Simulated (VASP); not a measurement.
# NaAl2O3 in VASP: further runs

NaAl2O3 is run at these levels: PBE; tasks: relaxation of cell and atoms, single point.

Program: VASP 6.6.1. These are calculated values, not measurements. Logs are shortened: lines on timing, memory, paths and dates and some standing lists are left out, and cuts for length are marked.

## Step 1: The cell of the first run

The structure is hexagonal, space group P-62m (No. 189). Conventional cell: a = 3.639 Å, b = 3.639 Å, c = 7.440 Å, α = 90.00°, β = 90.00°, γ = 120.00°. Na (site symmetry -62m) has 3 O at 1.43 Å within 1.9 Å. Al (site symmetry 3m) has 1 Al at 1.61 Å within 2.1 Å. O (site symmetry m2m) has 1 Na at 1.43 Å and 4 O at 1.94 Å within 2.0 Å.

The cell was generated, and may not be a known phase.

## Step 2: Relaxation of cell and atoms, PBE

Contents of INCAR:

```
SYSTEM = NaAl2O3
  PREC = Accurate
  ENCUT = 600
  EDIFF = 1E-7
  ISMEAR = 0
  SIGMA = 0.2
  LREAL = .False.
  LASPH = .True.
  NELM = 120
  ALGO = Normal
  ISIF = 3
  LWAVE = .False.
  LCHARG = .False.
  GGA = PE
  IBRION = 2
  NSW = 36
  EDIFFG = -0.08
  GGA_COMPAT = .False.
  NELMIN = 4
```

Contents of KPOINTS:

```
regular mesh
0
Gamma
  5 5 2
  0 0 0
```

Contents of POSCAR:

```
NaAl2O3
1.0
    3.6394490200      0.0000000000      0.0000000000
   -1.8197245100      3.1518553000      0.0000000000
    0.0000000000      0.0000000000      7.4401089000
Na Al O
1 2 3
Direct
    0.0000000000      0.0000000000      0.5000000000
    0.0000000000      0.0000000000      0.8918290900
    0.0000000000      0.0000000000      0.1081709100
    0.3936854200      0.0000000000      0.5000000000
    0.0000000000      0.3936854200      0.5000000000
    0.6063145800      0.6063145800      0.5000000000
```

Potentials or basis: VASP PAW PBE potentials, release 64 (Na_pv, Al, O).

Started as:

```
$ cat potpaw_PBE.64/Na_pv/POTCAR potpaw_PBE.64/Al/POTCAR potpaw_PBE.64/O/POTCAR > POTCAR
$ mpirun -np 1 vasp_std > vasp.out
```

OUTCAR:

```text
SYSTEM = NaAl2O3
   PREC = Accurate
   ENCUT = 600
   EDIFF = 1E-7
   ISMEAR = 0
   LREAL = .False.
   LASPH = .True.
   NELM = 120
   ISIF = 3
   GGA = PE
   IBRION = 2
   NSW = 36
   EDIFFG = -0.08
   NELMIN = 4

 ion  position               nearest neighbor table
   1  0.000  0.000  0.500-   5 1.43   6 1.43   4 1.43   6 2.21   5 2.21   4 2.21   3 2.92   2 2.92

   2  0.000  0.000  0.892-   3 1.61   1 2.92
   3  0.000  0.000  0.108-   2 1.61   1 2.92
   4  0.394  0.000  0.500-   1 1.43   6 1.94   5 1.94   5 1.94   6 1.94   1 2.21
   5  0.000  0.394  0.500-   1 1.43   4 1.94   4 1.94   6 1.94   6 1.94   1 2.21
   6  0.606  0.606  0.500-   1 1.43   4 1.94   4 1.94   5 1.94   5 1.94   1 2.21

 -----------------------------------------------------------------------------
|                                                                             |
|           W    W    AA    RRRRR   N    N  II  N    N   GGGG   !!!           |
|           W    W   A  A   R    R  NN   N  II  NN   N  G    G  !!!           |
|           W    W  A    A  R    R  N N  N  II  N N  N  G       !!!           |
|           W WW W  AAAAAA  RRRRR   N  N N  II  N  N N  G  GGG   !            |
|           WW  WW  A    A  R   R   N   NN  II  N   NN  G    G                |
|           W    W  A    A  R    R  N    N  II  N    N   GGGG   !!!           |
|                                                                             |
|     The distance between some ions is very small. Please check the          |
|     nearest-neighbor list in the OUTCAR file.                               |
|     I HOPE YOU KNOW WHAT YOU ARE DOING!                                     |
|                                                                             |
 -----------------------------------------------------------------------------

  LATTYP: Found a hexagonal cell.
 ALAT       =     3.6394490200
 C/A-ratio  =     2.0442954027

  Lattice vectors:

 A1 = (   3.6394490200,   0.0000000000,   0.0000000000)
 A2 = (  -1.8197245100,   3.1518553000,   0.0000000000)
 A3 = (   0.0000000000,   0.0000000000,   7.4401089000)

Analysis of symmetry for initial positions (statically):
=====================================================================
 Subroutine PRICEL returns:
 Original cell was already a primitive cell.

 Routine SETGRP: Setting up the symmetry group for a
 hexagonal supercell.

 Subroutine GETGRP returns: Found 12 space group operations
 (whereof 12 operations were pure point group operations)
 out of a pool of 24 trial point group operations.

The static configuration has the point symmetry D_3h.

Analysis of symmetry for dynamics (positions and initial velocities):
=====================================================================
 Subroutine PRICEL returns:
 Original cell was already a primitive cell.

 Routine SETGRP: Setting up the symmetry group for a
 hexagonal supercell.

 Subroutine GETGRP returns: Found 12 space group operations
[... 89 lines left out ...]
   ICHARG =      2    charge: 1-file 2-atom 10-const
   ISPIN  =      1    spin polarized calculation?
   LNONCOLLINEAR =      F non collinear calculations
   LSORBIT =      F    spin-orbit coupling
   LASPH  =      T    aspherical Exc in radial PAW
   ENCUT  =  600.0 eV  44.10 Ry    6.64 a.u.   7.27  7.27 14.86*2*pi/ulx,y,z
   NELM   =    120;   NELMIN=  4; NELMDL= -5     # of ELM steps
   EDIFF  = 0.1E-06   stopping-criterion for ELM
   LREAL  =      F    real-space projection
   EDIFFG = -.8E-01   stopping-criterion for IOM
   NSW    =     36    number of steps for IOM
   IBRION =      2    ionic relax: 0-MD 1-quasi-New 2-CG
   NFREE  =      1    steps in history (QN), initial steepest desc. (CG)
   ISIF   =      3    stress and relaxation
   ISYM   =      2    0-nonsym 1-usesym 2-fastsym
   POTIM  = 0.5000    time-step for ionic-motion
   TEBEG  =    0.0;   TEEND  =   0.0 temperature during run
   PSTRESS=    0.0 pullay stress
   NELECT =      31.0000    total number of electrons
   NUPDOWN=      -1.0000    fix difference up-down
   EMIN   =  10.00;   EMAX   =-10.00  energy-range for DOS
   EFERMI =   0.00;   METHOD = LEGACY
   ISMEAR =     0;   SIGMA  =   0.20  broadening in eV -4-tet -1-fermi 0-gaus
   EFERMI_NEDOS =   21; number of points for ismear=-14 and -15
   IALGO  =     38    algorithm
   IMIX   =      4    mixing-type and parameters
     AMIX     =   0.40;   BMIX     =  1.00
     AMIX_MAG =   1.60;   BMIX_MAG =  1.00
  volume/ion in A,a.u.               =      14.22        95.99
  Fermi-wavevector in a.u.,A,eV,Ry     =   1.168069  2.207329 18.563573  1.364384
  Thomas-Fermi vector in A             =   2.304560
   LORBIT       =      0    0 simple, 1 ext, 2 COOP (PROOUT), +10 PAW based schemes
   GGA     = PE    functional components
   LHFCALC =     F    Hartree Fock is set to
   AEXX    =    0.0000 exact exchange contribution
   IVDW    =     0    specifies the selected vdW correction
   LEPSILON=     F    determine dielectric tensor
   LRPA    =     F    only Hartree local field effects (RPA)
 conjugate gradient relaxation of ions
 non-spin polarized calculation
 Gauss-broadening in eV      SIGMA  =   0.20
  energy-cutoff  :      600.00
  volume of cell :       85.35
 maximum number of plane-waves:      2879
 NGX is ok and might be reduce to    30

--------------------------------------- Ionic step        1  -------------------------------------------

 number of electron      30.9999990 magnetization

 Free energy of the ion-electron system (eV)
  ---------------------------------------------------
  ext. energy  EPLUGINS =         0.00000000
  ---------------------------------------------------
  free energy    TOTEN  =         3.13050909 eV

  energy without entropy =        3.18906205  energy(sigma->0) =        3.15978557

 E-fermi :   3.2754     XC(G=0):  -9.3666

 val. band max:        3.2052257289   @ k =   0.4000   0.0000   0.0000
 cond. band min:       3.4615011172   @ k =   0.4000   0.2000   0.5000
 fundamental gap:      0.2562753883
 Fermi energy:         3.2754276998
[... 549 lines left out ...]
      6     -15.8355      2.00000
[... 11 lines left out ...]
     18       0.4874      0.00000
     19       0.5497      0.00000

[... ionic steps 4 to 14 ...]

--------------------------------------- Ionic step       15  -------------------------------------------

 number of electron      30.9999986 magnetization

------------------------ aborting loop because EDIFF is reached ----------------------------------------
[... 75 lines left out ...]
--------------------------------------- Ionic step       17  -------------------------------------------

 number of electron      30.9999986 magnetization

 Free energy of the ion-electron system (eV)
  ---------------------------------------------------
  ext. energy  EPLUGINS =         0.00000000
  ---------------------------------------------------
  free energy    TOTEN  =       -17.95897341 eV

  energy without entropy =      -17.87163787  energy(sigma->0) =      -17.91530564

 E-fermi :   0.8341     XC(G=0):  -8.0038

 val. band max:        0.8225708790   @ k =   0.4000   0.2000   0.0000
 cond. band min:       0.9188074541   @ k =   0.2000   0.2000   0.0000
 fundamental gap:      0.0962365751
 Fermi energy:         0.8341482475
[... 251 lines left out ...]
  FREE ENERGIE OF THE ION-ELECTRON SYSTEM (eV)
  ---------------------------------------------------
  free  energy   TOTEN  =       -17.9589734064 eV

  energy  without entropy=      -17.8716378663  energy(sigma->0) =      -17.91530564

 reached required accuracy - stopping structural energy minimisation
```

CONTCAR:

```text
NaAl2O3
   1.00000000000000
     4.2212818118745394    0.0000000000000000    0.0000000000000000
    -2.1106409059372697    3.6557372749449941   -0.0000000000000000
     0.0000000000000000   -0.0000000000000000    8.1216988146417108
  Na              Al              O
     1     2     3
Direct
     0.0000000000000000    0.0000000000000000    0.5000000000000000
     0.0000000000000000    0.0000000000000000    0.8295569983981396
     0.0000000000000000    0.0000000000000000    0.1704430016018603
     0.4992451721740773    0.0000000000000000    0.5000000000000000
     0.9999999999230168    0.4992451720201107    0.5000000000000000
     0.5007548279029062    0.5007548279798892    0.5000000000000000

  0.00000000E+00  0.00000000E+00  0.00000000E+00
  0.00000000E+00  0.00000000E+00  0.00000000E+00
  0.00000000E+00  0.00000000E+00  0.00000000E+00
  0.00000000E+00  0.00000000E+00  0.00000000E+00
  0.00000000E+00  0.00000000E+00  0.00000000E+00
  0.00000000E+00  0.00000000E+00  0.00000000E+00
```

It took 9.7 min on 1 thread of Intel Xeon 8481C, shared host; peak memory 0.23 GiB.

What came out:

```yaml
Free_energy: -17.9590 eV
Relaxed_volume: 20.89 Å³/atom
Relaxed_cell: a = 4.221 Å, b = 4.221 Å, c = 8.122 Å, α = 90.00°, β = 90.00°, γ = 120.00°
Space_group_after_relaxing_to_0.1_Å: P6/mmm (No. 191)
Energy_gained_by_relaxing: 3514.9 meV/atom
Ionic_steps: 17
Pressure_after_relaxing: 0.1 GPa
Largest_force_after_relaxing: 0.027 eV/Å
Band_gap_on_the_k_mesh: zero (an odd number of electrons rules out a gap without spin polarisation)
```

Forces on the atoms (eV/Å):
```
Na   0.000  0.000  0.000
Al   0.000  0.000 -0.004
Al   0.000  0.000  0.004
O    0.027  0.000  0.000
O   -0.014  0.023  0.000
O   -0.014 -0.023  0.000
```

Stress tensor (GPa, compression positive):
```
0.02 0.00 0.00
0.00 0.02 0.00
0.00 0.00 0.18
```

Step by step:
| step | energy change (eV) | largest force (eV/Å) | pressure (GPa) | volume (Å³) |
| --- | --- | --- | --- | --- |
| 1 | 0.0000 | 26.1862 | 83.91 | 85.35 |
| 2 | -12.5598 | 7.7460 | 1.34 | 214.38 |
| 3 | -14.8073 | 6.3566 | 0.97 | 195.79 |
| 4 | -16.1172 | 5.5362 | 0.71 | 183.17 |
| 5 | -20.3676 | 2.2706 | 3.05 | 125.81 |
| 6 | -20.1573 | 0.5031 | 13.19 | 104.27 |
| 7 | -20.5865 | 1.4321 | 5.24 | 118.01 |
| 8 | -20.6153 | 1.0506 | 6.29 | 115.22 |
| 9 | -20.6127 | 1.1413 | 6.02 | 115.88 |
| 10 | -21.0190 | 0.3856 | -0.15 | 127.32 |
| 11 | -21.0239 | 0.3549 | -0.78 | 128.95 |
| 12 | -21.0495 | 0.3283 | -0.46 | 127.55 |
| 13 | -21.0742 | 0.2196 | 0.48 | 124.10 |
| 14 | -21.0744 | 0.2331 | 0.38 | 124.42 |
| 15 | -21.0832 | 0.1372 | 0.11 | 125.01 |
| 16 | -21.0863 | 0.0806 | -0.14 | 125.61 |
| 17 | -21.0895 | 0.0271 | 0.07 | 125.33 |

Final structure:
```
CELL_PARAMETERS angstrom
4.22128 0.00000 0.00000
-2.11064 3.65574 0.00000
0.00000 0.00000 8.12170
ATOMIC_POSITIONS crystal
Na 0.00000 0.00000 0.50000
Al 0.00000 0.00000 0.82956
Al 0.00000 0.00000 0.17044
O 0.49925 0.00000 0.50000
O 0.00000 0.49925 0.50000
O 0.50075 0.50075 0.50000
```

Levels at points of the mesh, in eV from the Fermi level:
| k point | band 12 | band 13 | band 14 | band 15 | band 16 | band 17 | band 18 | band 19 |
| --- | --- | --- | --- | --- | --- | --- | --- | --- |
| (0.00, 0.00, 0.00) | -1.72 | -0.23 | -0.23 | 0.18 | 1.44 | 2.58 | 2.58 | 3.32 |
| (0.00, 0.00, 0.50) | -3.23 | -0.23 | -0.23 | 1.38 | 1.44 | 2.58 | 2.58 | 3.25 |

Caveat: the k points lie up to 0.39 Å⁻¹ apart in the final cell, too coarse for converged energies and pressures of a metal; the volume moved by over 15 % at a fixed basis, so the end points are rough; an odd number of electrons without spin polarisation forces a metal; a magnetic or distorted state may lie lower.

(Part 1 of 2 ends here.)

The gap in the log of VASP goes by the Fermi energy; the results here count the filled bands.